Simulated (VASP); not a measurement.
## YAl2: single point with LDA

YAl2:

```
Y Al
1.0
     0.00000    3.92444    3.92444
     3.92444    0.00000    3.92444
     3.92444    3.92444    0.00000
Y Al
2 4
Direct
  0.75000 0.75000 0.75000
  0.50000 0.50000 0.50000
  0.12500 0.62500 0.12500
  0.12500 0.12500 0.62500
  0.62500 0.12500 0.12500
  0.12500 0.12500 0.12500
```

```json
{
  "Program": "VASP 6.6.1",
  "Task": "single point",
  "Functional": "LDA",
  "Potentials or basis": "VASP PAW LDA potentials, release 64 (Y_sv, Al)",
  "Cutoff": "500 eV",
  "k mesh": "5 × 5 × 5",
  "Occupations": "fermi-dirac, width 0.1 eV",
  "Spin": "no spin polarisation",
  "Dipole correction": "no",
  "Further INCAR settings": "ALGO = Normal; EDIFF = 1e-06; NBANDS = 26"
}
```

* Pressure: -3.5 GPa
* Band gap on the k mesh: zero (bands 17 and 18 overlap by 2.26 eV)

Levels at points of the mesh, in eV from the Fermi level:
| k point | band 14 | band 15 | band 16 | band 17 | band 18 | band 19 | band 20 | band 21 |
| --- | --- | --- | --- | --- | --- | --- | --- | --- |
| (0.00, 0.00, 0.00) | -2.31 | -2.31 | -2.31 | -1.99 | -1.99 | 0.61 | 2.55 | 2.55 |

Wall time 28 s on 1 thread of Intel Xeon 8481C, with other jobs on the host, peak memory 0.21 GiB.

Caveat: the cell stands under tension.
